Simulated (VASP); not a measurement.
Here is a VASP 6.6.1 calculation.

INCAR

```
SYSTEM = Ni
PREC = Accurate
ENCUT = 600
EDIFF = 1E-6
ISMEAR = -1
SIGMA = 0.1
LREAL = .False.
LASPH = .True.
NELM = 200
ALGO = Normal
ISIF = 2
LWAVE = .False.
LCHARG = .False.
ISPIN = 2
MAGMOM = 0.48
LORBIT = 11
NUPDOWN = 0.48
LMAXMIX = 4
GGA = PE
NBANDS = 15
GGA_COMPAT = .False.
```

File KPOINTS:

```
regular mesh
0
Gamma
  13 13 13
  0 0 0
```

POSCAR

```
Ni
1.0
    0.0000000000      1.7672500000      1.7672500000
    1.7672500000      0.0000000000      1.7672500000
    1.7672500000      1.7672500000      0.0000000000
Ni
1
Direct
    0.0000000000      0.0000000000      0.0000000000
```

Potentials or basis: VASP PAW PBE potentials, release 64 (Ni).

Command:

```sh
$ cat potpaw_PBE.64/Ni/POTCAR > POTCAR
$ mpirun -np 1 vasp_std > vasp.out
```

Q: Predict the pressure.

A: -2.7 GPa.

Caveat: the total moment is fixed, so each spin has its own Fermi level and the state may be an excited one.

Time and hardware: the PBE single point behind this took 29 s of wall time on one MPI rank of Intel Xeon 8481C. The host was shared with other jobs, which can slow a run.
